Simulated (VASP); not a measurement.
Ta: single point with revPBE

Ta:

```xyz
2
Lattice="-3.3847 3.3848 1.3910 3.3848 -3.3847 1.3910 1.7684 1.7684 -1.3909" Properties=species:S:1:pos:R:3 pbc="T T T"
Ta   -3.3843    3.3844    1.3910
Ta   -0.8086    2.5771    0.6956
```

- Program: VASP 6.6.1
- Task: single point
- Functional: revPBE
- Potentials or basis: VASP PAW PBE potentials, release 64 (Ta_pv)
- Cutoff: 520 eV
- k mesh: 14 × 14 × 14
- Occupations: fermi-dirac, width 0.1 eV
- Spin: no spin polarisation
- Dipole correction: no
- Further INCAR settings: ALGO = Normal; EDIFF = 1e-06; NBANDS = 18

```json
{
  "Pressure": "29.8 GPa",
  "Largest force": "0.021 eV/Å",
  "Band gap on the k mesh": "zero (bands 11 and 12 overlap by 3.08 eV)"
}
```

Forces in eV/Å, atoms in the order of the input:
```
Ta  -0.015  0.015  0.000
Ta   0.015 -0.015  0.000
```

Stress tensor (GPa, compression positive):
```
30.71  0.98 -0.02
 0.98 30.71 -0.02
-0.02 -0.02 27.87
```

Levels at points of the mesh, in eV from the Fermi level:
| k point | band 7 | band 8 | band 9 | band 10 | band 11 | band 12 | band 13 | band 14 | band 15 | band 16 |
| --- | --- | --- | --- | --- | --- | --- | --- | --- | --- | --- |
| (0.00, 0.00, 0.00) | -8.47 | -4.97 | -0.58 | 0.11 | 0.85 | 1.47 | 1.58 | 1.67 | 2.21 | 4.44 |
| (0.50, 0.00, 0.00) | -4.54 | -4.30 | -3.57 | -1.06 | 0.66 | 1.08 | 3.07 | 4.72 | 6.71 | 7.06 |
| (0.50, 0.50, 0.00) | -6.27 | -6.27 | -1.13 | -1.12 | 0.47 | 0.48 | 2.14 | 2.14 | 2.85 | 2.85 |
| (0.00, 0.00, 0.50) | -3.89 | -3.89 | -2.05 | -2.05 | -0.84 | -0.84 | 4.24 | 4.24 | 7.26 | 7.26 |
| (0.50, 0.00, 0.50) | -4.54 | -4.30 | -3.56 | -1.06 | 0.66 | 1.08 | 3.07 | 4.71 | 6.69 | 7.06 |
| (0.50, 0.50, 0.50) | -4.97 | -4.97 | -2.45 | -2.45 | 2.12 | 2.12 | 3.28 | 3.28 | 7.25 | 7.25 |

Wall time 3.3 min on 1 thread of Intel(R) Xeon(R) 6975P-C (Granite Rapids), on a shared host, peak memory 0.47 GiB.

Caveat: the cell stands under pressure; the PAW data sets were made with another functional, which shifts forces and pressure a little; spin-orbit coupling is left out, which moves the levels of the heavy elements.
